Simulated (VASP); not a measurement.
# B27P26 (a cell with a defect) in VASP: single point with PBE

Aim: the single point of B27P26 (a cell with a defect) with PBE.

All numbers are computed with VASP 6.6.1; they aren't measurements. Logs are shortened: lines on timing, memory, paths and dates and some standing lists are left out, and cuts for length are marked.

### Step 1. The cell of the first run

The cell holds a defect, 53 atoms: a = 9.627 Å, b = 9.627 Å, c = 9.627 Å, α = 60.00°, β = 60.00°, γ = 60.00°.

### Step 2. Single point, PBE, collinear spin (atoms taken out, then relaxed in part)

INCAR reads:

```
SYSTEM = B27P26
  PREC = Accurate
  ENCUT = 520
  EDIFF = 1E-6
  ISMEAR = -1
  SIGMA = 0.01
  LREAL = Auto
  LASPH = .True.
  NELM = 150
  ALGO = Normal
  ISIF = 2
  LWAVE = .False.
  LCHARG = .False.
  ISPIN = 2
  MAGMOM = 0.5 0.5 0 0.5 0 0 0 0 0 0.5 0 0 0 0 0 0 0 0 0 0 0 0 0 0 0 0 0 0 0 0 0 0 0 0 0 0 0 0 0 0 0 0 0 0 0 0 0 0 0 0 0 0 0
  LORBIT = 11
  GGA = PE
  NELECT = 210.0
  NBANDS = 142
  LUSENCCL = .False.
```

KPOINTS reads:

```
regular mesh
0
Gamma
  3 3 3
  0 0 0
```

POSCAR reads:

```
B27P26
1.0
    0.0000000000      6.8070000000      6.8070000000
    6.8070000000      0.0000000000      6.8070000000
    6.8070000000      6.8070000000      0.0000000000
B P
27 26
Direct
   -0.0074458511     -0.0074458511     -0.0074458511
   -0.0076937322     -0.0076937322      0.3566421782
   -0.0003404252     -0.0003404252      0.6672219796
   -0.0076937322      0.3566421782     -0.0076937322
   -0.0007224580      0.3338738549      0.3338738549
   -0.0007094789      0.3338824588      0.6666257381
   -0.0003404252      0.6672219796     -0.0003404252
   -0.0007094789      0.6666257381      0.3338824588
   -0.0003716690      0.6672128630      0.6672128630
    0.3566421782     -0.0076937322     -0.0076937322
    0.3338738549     -0.0007224580      0.3338738549
    0.3338824588     -0.0007094789      0.6666257381
    0.3338738549      0.3338738549     -0.0007224580
    0.3334387379      0.3334387379      0.3334387379
    0.3339118054      0.3339118054      0.6666586464
    0.3338824588      0.6666257381     -0.0007094789
    0.3339118054      0.6666586464      0.3339118054
    0.3336862264      0.6666875209      0.6666875209
    0.6672219796     -0.0003404252     -0.0003404252
    0.6666257381     -0.0007094789      0.3338824588
    0.6672128630     -0.0003716690      0.6672128630
    0.6666257381      0.3338824588     -0.0007094789
    0.6666586464      0.3339118054      0.3339118054
    0.6666875209      0.3336862264      0.6666875209
    0.6672128630      0.6672128630     -0.0003716690
    0.6666875209      0.6666875209      0.3336862264
    0.6666733378      0.6666733378      0.6666733378
    0.0848475305      0.0848475305      0.4141684241
    0.0848166860      0.0848166860      0.7499178250
    0.0848475305      0.4141684241      0.0848475305
    0.0836776322      0.4166726561      0.4166726561
    0.0848675892      0.4141770853      0.7497555126
    0.0848166860      0.7499178250      0.0848166860
    0.0848675892      0.7497555126      0.4141770853
    0.0839623526      0.7499162944      0.7499162944
    0.4141684241      0.0848475305      0.0848475305
    0.4166726561      0.0836776322      0.4166726561
    0.4141770853      0.0848675892      0.7497555126
    0.4166726561      0.4166726561      0.0836776322
    0.4166879615      0.4166879615      0.4166879615
    0.4169623284      0.4169623284      0.7499215871
    0.4141770853      0.7497555126      0.0848675892
    0.4169623284      0.7499215871      0.4169623284
    0.4169393789      0.7499282971      0.7499282971
    0.7499178250      0.0848166860      0.0848166860
    0.7497555126      0.0848675892      0.4141770853
    0.7499162944      0.0839623526      0.7499162944
    0.7497555126      0.4141770853      0.0848675892
    0.7499215871      0.4169623284      0.4169623284
    0.7499282971      0.4169393789      0.7499282971
    0.7499162944      0.7499162944      0.0839623526
    0.7499282971      0.7499282971      0.4169393789
    0.7499102364      0.7499102364      0.7499102364
```

Potentials or basis: VASP PAW PBE potentials, release 64 (B, P).

Started as:

```bash
$ cat potpaw_PBE.64/B/POTCAR potpaw_PBE.64/P/POTCAR > POTCAR
$ mpirun -np 1 vasp_std > vasp.out
```

OUTCAR:

```text
SYSTEM = B27P26
   PREC = Accurate
   ENCUT = 520
   EDIFF = 1E-6
   ISMEAR = -1
   LREAL = Auto
   LASPH = .True.
   NELM = 150
   ISIF = 2
   ISPIN = 2
   LORBIT = 11
   GGA = PE
   NELECT = 210.0

 ion  position               nearest neighbor table
   1  0.993  0.993  0.993-  29 1.92  33 1.92  45 1.92
   2  0.992  0.992  0.357-  34 1.92  46 1.92  28 1.92
   3  1.000  1.000  0.667-  35 1.96  47 1.96  29 1.99  28 1.99
   4  0.992  0.357  0.992-  32 1.92  48 1.92  30 1.92
   5  0.999  0.334  0.334-  30 1.96  28 1.96  49 1.96  31 1.97
   6  0.999  0.334  0.667-  32 1.96  29 1.96  50 1.96  31 1.96
   7  1.000  0.667  1.000-  35 1.96  51 1.96  33 1.99  30 1.99
   8  0.999  0.667  0.334-  34 1.96  33 1.96  52 1.96  31 1.96
   9  1.000  0.667  0.667-  53 1.96  35 1.96  34 1.99  32 1.99
  10  0.357  0.992  0.992-  38 1.92  42 1.92  36 1.92
  11  0.334  0.999  0.334-  36 1.96  28 1.96  43 1.96  37 1.97
  12  0.334  0.999  0.667-  38 1.96  29 1.96  44 1.96  37 1.96
  13  0.334  0.334  0.999-  30 1.96  36 1.96  41 1.96  39 1.97
  14  0.333  0.333  0.333-  40 1.96  37 1.96  39 1.96  31 1.96
  15  0.334  0.334  0.667-  32 1.96  38 1.96  41 1.96  40 1.96
  16  0.334  0.667  0.999-  42 1.96  33 1.96  44 1.96  39 1.96
[... 35 lines left out ...]
  52  0.750  0.750  0.417-   8 1.96  20 1.96  27 1.96  26 1.96
  53  0.750  0.750  0.750-  27 1.96  21 1.96  25 1.96   9 1.96

  LATTYP: Found a face centered cubic cell.
 ALAT       =    13.6140000000

  Lattice vectors:

 A1 = (   0.0000000000,   6.8070000000,   6.8070000000)
 A2 = (   6.8070000000,   0.0000000000,   6.8070000000)
 A3 = (   6.8070000000,   6.8070000000,   0.0000000000)

Analysis of symmetry for initial positions (statically):
=====================================================================
 Subroutine PRICEL returns:
 Original cell was already a primitive cell.

 Routine SETGRP: Setting up the symmetry group for a
 face centered cubic supercell.

 Subroutine GETGRP returns: Found  6 space group operations
 (whereof  6 operations were pure point group operations)
 out of a pool of 48 trial point group operations.

The static configuration has the point symmetry C_3v.

Analysis of symmetry for dynamics (positions and initial velocities):
=====================================================================
 Subroutine PRICEL returns:
 Original cell was already a primitive cell.

 Routine SETGRP: Setting up the symmetry group for a
 face centered cubic supercell.

 Subroutine GETGRP returns: Found  6 space group operations
 (whereof  6 operations were pure point group operations)
 out of a pool of 48 trial point group operations.

The dynamic configuration has the point symmetry C_3v.

Analysis of structural, dynamic, and magnetic symmetry:
=====================================================================
 Subroutine PRICEL returns:
 Original cell was already a primitive cell.

 Routine SETGRP: Setting up the symmetry group for a
 face centered cubic supercell.

 Subroutine GETGRP returns: Found  6 space group operations
 (whereof  6 operations were pure point group operations)
 out of a pool of 48 trial point group operations.

The overall configuration has the point symmetry C_3v.

 Subroutine INISYM returns: Found  6 space group operations
 (whereof  6 operations are pure point group operations),
 and found     1 'primitive' translations

----------------------------------------------------------------------------------------

                                     Primitive cell

  volume of cell :     630.8081

  direct lattice vectors                    reciprocal lattice vectors
     0.000000000  6.807000000  6.807000000    -0.073453798  0.073453798  0.073453798
     6.807000000  0.000000000  6.807000000     0.073453798 -0.073453798  0.073453798
     6.807000000  6.807000000  0.000000000     0.073453798  0.073453798 -0.073453798

  length of vectors
     9.626551719  9.626551719  9.626551719     0.127225709  0.127225709  0.127225709

  position of ions in fractional coordinates (direct lattice)
     0.992554149  0.992554149  0.992554149
     0.992306268  0.992306268  0.356642178
     0.999659575  0.999659575  0.667221980
     0.992306268  0.356642178  0.992306268
     0.999277542  0.333873855  0.333873855
[... 150 lines left out ...]
   ICHARG =      2    charge: 1-file 2-atom 10-const
   ISPIN  =      2    spin polarized calculation?
   LNONCOLLINEAR =      F non collinear calculations
   LSORBIT =      F    spin-orbit coupling
   LASPH  =      T    aspherical Exc in radial PAW
   ENCUT  =  520.0 eV  38.22 Ry    6.18 a.u.  17.90 17.90 17.90*2*pi/ulx,y,z
   NELM   =    150;   NELMIN=  2; NELMDL= -5     # of ELM steps
   EDIFF  = 0.1E-05   stopping-criterion for ELM
   LREAL  =      T    real-space projection
   EDIFFG = 0.1E-04   stopping-criterion for IOM
   NSW    =      0    number of steps for IOM
   IBRION =     -1    ionic relax: 0-MD 1-quasi-New 2-CG
   NFREE  =      0    steps in history (QN), initial steepest desc. (CG)
   ISIF   =      2    stress and relaxation
   ISYM   =      2    0-nonsym 1-usesym 2-fastsym
   POTIM  = 0.5000    time-step for ionic-motion
   TEBEG  =    0.0;   TEEND  =   0.0 temperature during run
   PSTRESS=    0.0 pullay stress
   NELECT =     210.0000    total number of electrons
   NUPDOWN=      -1.0000    fix difference up-down
   EMIN   =  10.00;   EMAX   =-10.00  energy-range for DOS
   EFERMI =   0.00;   METHOD = LEGACY
   ISMEAR =    -1;   SIGMA  =   0.01  broadening in eV -4-tet -1-fermi 0-gaus
   EFERMI_NEDOS =   21; number of points for ismear=-14 and -15
   IALGO  =     38    algorithm
   IMIX   =      4    mixing-type and parameters
     AMIX     =   0.40;   BMIX     =  1.00
     AMIX_MAG =   1.60;   BMIX_MAG =  1.00
  volume/ion in A,a.u.               =      11.90        80.32
  Fermi-wavevector in a.u.,A,eV,Ry     =   1.134616  2.144113 17.515503  1.287353
  Thomas-Fermi vector in A             =   2.271320
   LORBIT       =     11    0 simple, 1 ext, 2 COOP (PROOUT), +10 PAW based schemes
   GGA     = PE    functional components
   LHFCALC =     F    Hartree Fock is set to
   AEXX    =    0.0000 exact exchange contribution
   IVDW    =     0    specifies the selected vdW correction
   LEPSILON=     F    determine dielectric tensor
   LRPA    =     F    only Hartree local field effects (RPA)
 spin polarized calculation
  energy-cutoff  :      520.00
  volume of cell :      630.81
 maximum number of plane-waves:     17033
   NGX = 35   NGY = 35   NGZ = 35

 number of electron     210.0000001 magnetization       0.0020488

 number of electron     210.0000001 magnetization      -0.0001911

 Free energy of the ion-electron system (eV)
  ---------------------------------------------------
  ext. energy  EPLUGINS =         0.00000000
  ---------------------------------------------------
  free energy    TOTEN  =      -346.02999548 eV

  energy without entropy =     -346.02999548  energy(sigma->0) =     -346.02999548

 E-fermi :   7.0762     XC(G=0): -10.7626

 val. band max:        6.8072053317   @ k =   0.0000   0.0000   0.0000
 cond. band min:       7.5952520154   @ k =   0.3333   0.3333  -0.3333
 fundamental gap:      0.7880466837
 Fermi energy:         7.0762065456

 spin component 1

 k-point     1 :       0.0000    0.0000    0.0000
  band No.  band energies     occupation
      1      -8.2776      1.00000
      2      -6.4597      1.00000
      3      -6.4596      1.00000
      4      -6.4596      1.00000
      5      -6.4222      1.00000
      6      -6.4159      1.00000
[... 709 lines left out ...]
    116      10.4161      0.00000
    117      10.4179      0.00000
 Fermi energy:         7.0762065456

 spin component 2

 k-point     1 :       0.0000    0.0000    0.0000
  band No.  band energies     occupation
      1      -8.2776      1.00000
      2      -6.4597      1.00000
      3      -6.4596      1.00000
      4      -6.4596      1.00000
      5      -6.4222      1.00000
      6      -6.4159      1.00000
[... 709 lines left out ...]
    116      10.4161      0.00000
    117      10.4179      0.00000
 [bands above 117 left out]

------------------------ aborting loop because EDIFF is reached ----------------------------------------

  FORCE on cell =-STRESS in cart. coord.  units (eV):
  Direction    XX          YY          ZZ          XY          YZ          ZX
  --------------------------------------------------------------------------------------
  -------------------------------------------------------------------------------------
  Total       -8.0963754     -8.0963754     -8.0963754     -0.0235328     -0.0235328     -0.0235328
  in kB      -20.5638285    -20.5638285    -20.5638285     -0.0597705     -0.0597705     -0.0597705
  external PRESSURE =     -20.5638285 kB  Pullay stress =       0.0000000 kB

 VOLUME and BASIS-vectors are now :
 -----------------------------------------------------------------------------
  energy-cutoff  :      520.00
  volume of cell :      630.81
      direct lattice vectors                 reciprocal lattice vectors
     0.000000000  6.807000000  6.807000000    -0.073453798  0.073453798  0.073453798
     6.807000000  0.000000000  6.807000000     0.073453798 -0.073453798  0.073453798
     6.807000000  6.807000000  0.000000000     0.073453798  0.073453798 -0.073453798

 POSITION                                       TOTAL-FORCE (eV/Angst)
 -----------------------------------------------------------------------------------
     13.51263     13.51263     13.51263        -0.003296     -0.003296     -0.003296
      9.18229      9.18229     13.50926        -0.001903     -0.001903      0.009148
     11.34646     11.34646     13.60937        -0.000126     -0.000126     -0.013581
      9.18229     13.50926      9.18229        -0.001903      0.009148     -0.001903
      4.54536      9.07476      9.07476         0.007679      0.004679      0.004679
      6.81046     11.33989      9.07491        -0.003706     -0.004179      0.000280
[... 45 lines left out ...]
      7.94287      7.94287     10.20952        -0.001585     -0.001585      0.001128
     10.20928     10.20928     10.20928         0.004377      0.004377      0.004377
 -----------------------------------------------------------------------------------
    total drift:                               -0.008716     -0.008716     -0.008715

  FREE ENERGIE OF THE ION-ELECTRON SYSTEM (eV)
  ---------------------------------------------------
  free  energy   TOTEN  =      -346.0299954835 eV

  energy  without entropy=     -346.0299954835  energy(sigma->0) =     -346.02999548

 total charge

# of ion       s       p       d       tot
------------------------------------------
    1        0.697   1.147   0.000   1.844
    2        0.698   1.147   0.000   1.844
    3        0.669   1.236   0.000   1.906
    4        0.698   1.147   0.000   1.844
    5        0.668   1.275   0.000   1.943
    6        0.668   1.275   0.000   1.943
[... 45 lines left out ...]
   52        0.991   1.575   0.000   2.565
   53        0.991   1.576   0.000   2.567
--------------------------------------------------
tot         43.928  74.580   0.000 118.508

 magnetization (x)

# of ion       s       p       d       tot
------------------------------------------
    1        0.000   0.000   0.000   0.000
    2        0.000   0.000   0.000   0.000
    3        0.000   0.000   0.000   0.000
    4        0.000   0.000   0.000   0.000
    5        0.000   0.000   0.000   0.000
    6        0.000   0.000   0.000   0.000
[... 45 lines left out ...]
   52       -0.000  -0.000   0.000  -0.000
   53       -0.000  -0.000   0.000  -0.000
--------------------------------------------------
tot          0.000   0.000   0.000   0.000
```

Run time: 5.5 min. Hardware: 1 × NVIDIA H100 80GB with 1 thread of Intel Xeon Platinum 8481C at 2.70GHz (Sapphire Rapids), shared host; peak memory 2 GiB.

Results:

* Free energy: -346.0300 eV
* Largest force: 0.021 eV/Å
* Net moment: 0.00 μB per cell
* Valence electrons inside the program's atomic spheres: B 1.84, 1.91, 1.94 (each value once); P 2.56, 2.57 (each value once)

Forces in eV/Å, atoms in the order of the input:
```
B   -0.003 -0.003 -0.003
B   -0.002 -0.002  0.009
B    0.000  0.000 -0.014
B   -0.002  0.009 -0.002
B    0.008  0.005  0.005
B   -0.004 -0.004  0.000
B    0.000 -0.014  0.000
B   -0.004  0.000 -0.004
B    0.007  0.001  0.001
B    0.009 -0.002 -0.002
B    0.005  0.008  0.005
B   -0.004 -0.004  0.000
B    0.005  0.005  0.008
B   -0.001 -0.001 -0.001
B   -0.004 -0.004  0.004
B   -0.004  0.000 -0.004
B   -0.004  0.004 -0.004
B   -0.001  0.003  0.003
B   -0.014  0.000  0.000
B    0.000 -0.004 -0.004
B    0.001  0.007  0.001
B    0.000 -0.004 -0.004
B    0.004 -0.004 -0.004
B    0.003 -0.001  0.003
B    0.001  0.001  0.007
B    0.003  0.003 -0.001
B   -0.002 -0.002 -0.002
P   -0.010 -0.010 -0.002
P    0.010  0.010  0.014
P   -0.010 -0.002 -0.010
P    0.002 -0.009 -0.009
P    0.002  0.013 -0.009
P    0.010  0.014  0.010
P    0.002 -0.009  0.013
P    0.004 -0.003 -0.003
P   -0.002 -0.010 -0.010
P   -0.009  0.002 -0.009
P    0.013  0.002 -0.009
P   -0.009 -0.009  0.002
P    0.007  0.007  0.007
P   -0.003 -0.003 -0.008
P    0.013 -0.009  0.002
P   -0.003 -0.008 -0.003
P    0.001 -0.002 -0.002
P    0.014  0.010  0.010
P   -0.009  0.002  0.013
P   -0.003  0.004 -0.003
P   -0.009  0.013  0.002
P   -0.008 -0.003 -0.003
P   -0.002  0.001 -0.002
P   -0.003 -0.003  0.004
P   -0.002 -0.002  0.001
P    0.004  0.004  0.004
```

Caveat: the cell carries a net charge on a neutralising background, which shifts energy and pressure; the cell differs from its parent crystal (atoms taken out, then relaxed in part); the cell is charged against a uniform background, so pressure and absolute levels hang on convention.
